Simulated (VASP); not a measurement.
A run of VASP 6.6.1 is set up as follows.

File POSCAR:

```
PbS
1.0
    0.0000000000      3.1177747861      2.9872327164
    3.1177747861      0.0000000000      2.9872327164
    3.1177747861      3.1177747861      0.0000000000
Pb S
1 1
Direct
    0.0000000000      0.0000000000      0.0000000000
    0.5000000000      0.5000000000      0.5000000000
```

File INCAR.step1:

```
PREC = Accurate
ENCUT = 520
EDIFF = 1E-5
ISMEAR = 0
SIGMA = 0.01
LREAL = False
LASPH = True
NELM = 60
ALGO = Normal
ISIF = 2
LWAVE = True
NBANDS = 17
GGA = PE
KPAR = 2
```

The input INCAR.step2:

```
PREC = Accurate
ENCUT = 520
EDIFF = 1E-6
ISMEAR = 0
SIGMA = 0.01
LREAL = False
LASPH = True
NELM = 60
ALGO = Normal
ISIF = 2
LWAVE = False
LCHARG = True
GGA = PE
LHFCALC = True
HFSCREEN = 0.2079
PRECFOCK = Normal
LVHAR = True
NBANDS = 17
ISTART = 1
KPAR = 2
```

File KPOINTS:

```
Automatic mesh
0
Gamma
  6 6 6
```

Potentials or basis: VASP PAW PBE potentials, release 64 (Pb_d, S).

Run with:

```sh
$ cat potpaw_PBE.64/Pb_d/POTCAR potpaw_PBE.64/S/POTCAR > POTCAR
$ cp INCAR.step1 INCAR
$ mpirun -np 2 vasp_std > vasp.out
$ cp INCAR.step2 INCAR
$ mpirun -np 2 vasp_std > vasp.out
```

Task: What does it give for the pressure?

Result: -4.1 GPa.

Task: Predict the band gap on the k mesh.

Result: 1.15 eV.

Stress tensor (GPa, compression positive):
```
-5.21  0.00  0.00
 0.00 -5.21  0.00
 0.00  0.00 -1.74
```

Caveat: the cell differs from its parent crystal (biaxial xy strain +4.4%); the cell stands under tension; the PAW data sets were made with another functional, which shifts forces and pressure a little; spin-orbit coupling is left out, which moves the levels of the heavy elements. A k mesh can miss the band edges.

Run time: the HSE06 single point behind this (2 atoms in its input) needed 81 min (wall time) on 2 MPI ranks of Intel Xeon Platinum 8259CL (Skylake/Cascade Lake). The host was shared with other jobs, which can slow a run.
